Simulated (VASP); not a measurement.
Set up this calculation in VASP 6.6.1, as the native input.

| Quantity | Value |
| --- | --- |
| Task | single point |
| Functional | PBE |
| Potentials or basis | VASP PAW PBE potentials, release 64 (Al, As) |
| Cutoff | 500 eV |
| k mesh | 8 × 8 × 8 |
| Occupations | fermi-dirac, width 0.02 eV |
| Spin | no spin polarisation |
| Dipole correction | no |
| Further INCAR settings | ALGO = Normal; EDIFF = 1e-06; NBANDS = 11 |

The structure of AlAs lies in POSCAR:

```
AlAs
1.0
   -0.0276795152      2.8389246378      2.8389246378
    2.8389246378     -0.0276795152      2.8389246378
    2.8112451226      2.8112451226      0.0000000000
Al As
1 1
Direct
   -0.0013825299     -0.0013825299      0.0013825299
    0.2513825299      0.2513825299      0.2486174701
```

This cell differs from its parent crystal: shear xy strain -1.9%.

These files were run (other wordings do the same):

INCAR

```
  PREC = Accurate
  ENCUT = 500
  EDIFF = 1E-6
  ISMEAR = -1
  SIGMA = 0.02
  LREAL = F
  LASPH = T
  NELM = 120
  ALGO = Normal
  ISIF = 2
  LWAVE = F
  LCHARG = T
  GGA = PE
  LELF = T
  LVHAR = T
  NBANDS = 11
  GGA_COMPAT = F
```

KPOINTS

```
Automatic mesh
0
Gamma
  8 8 8
```

Potentials or basis: VASP PAW PBE potentials, release 64 (Al, As).

Run with:

```bash
$ cat potpaw_PBE.64/Al/POTCAR potpaw_PBE.64/As/POTCAR > POTCAR
$ mpirun -np 1 vasp_std > vasp.out
```

It gave:

```yaml
Pressure: 2.1 GPa
Largest_force: 0.012 eV/Å
Band_gap_on_the_k_mesh: 1.35 eV (least direct gap 1.90 eV)
```

Caveat: the cell differs from its parent crystal (shear xy strain -1.9%).

It took 28 s on 1 thread of Intel(R) Xeon(R) Platinum 8488C (Sapphire Rapids), with other jobs on the host, peak memory 0.19 GiB.
